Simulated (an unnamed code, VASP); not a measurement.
## Te in VASP and in the unnamed code

File POSCAR:

```
Te
1.0
    2.2367272124      1.2913750582      1.6655893983
   -2.2367272124      1.2913750582      1.6655893983
    0.0000000000     -2.5827501164      1.6655893984
Te
1
Direct
    0.5000000000      0.5000000000      0.5000000000
```

Contents of INCAR.step1:

```
PREC = Accurate
ENCUT = 520
ISMEAR = 0
SIGMA = 0.15
LREAL = F
LASPH = T
NELM = 80
NBANDS = 9
GGA = PE
ALGO = Normal
EDIFF = 1E-4
LWAVE = T
LCHARG = F
```

File INCAR.step2:

```
PREC = Accurate
ENCUT = 520
EDIFF = 1E-6
ISMEAR = 0
SIGMA = 0.15
LREAL = F
LASPH = T
NELM = 80
ALGO = Normal
ISIF = 2
LWAVE = F
LCHARG = F
METAGGA = R2SCAN
LMIXTAU = T
NBANDS = 9
ISTART = 1
```

The input KPOINTS:

```
regular mesh
0
Gamma
  15 15 15
```

Input for the unnamed code:

```yaml
crystal:
  lattice:
    - [2.2367272124, 1.2913750582, 1.6655893983]
    - [-2.2367272124, 1.2913750582, 1.6655893983]
    - [0.0, -2.5827501164, 1.6655893984]
  atoms:
    - { symbol: Te, position: [0.5, 0.5, 0.5] }
basis:
  ecutwfc: 500
kpoints:
  mp_grid: { grid: [15, 15, 15] }
hamiltonian:
  xc: r2scan
scf:
  occupations: { method: gaussian, width: 0.15 }
output:
  forces: true
  stress: true
  eigenvalues: true
```

Change from the starting cell: strain -0.030 along x and y, -0.015 along z, atoms carried along.

Alike in both runs: task single point; functional r2SCAN; k mesh 15 × 15 × 15; occupations gaussian, width 0.15 eV; no spin polarisation.

|  | VASP | unnamed code |
| --- | --- | --- |
| version | VASP 6.6.1 | unnamed code |
| potentials or method | VASP PAW PBE potentials, release 64 (Te) | scalar-relativistic, plane waves, PAW |
| plane-wave cutoff (eV) | 520 | 500 |
| valence electrons in the cell | 6 | 16 |

```csv
,VASP,unnamed code,unnamed code less VASP
gap on the k mesh at the Fermi level (eV),none,none,-
pressure (GPa),7.7,7.7,0.00
"traceless stress, the component that is largest in VASP (GPa)",-0.54,-0.54,+0.003
```

VASP's potentials were made for PBE, not for r2SCAN. A gap of «none» marks a metal or a gap that the smearing closes. VASP's potentials hold 6 valence electrons a cell and the unnamed code's 16, so a difference there can come from the potentials and not from the codes.

Spin-orbit coupling is off throughout.
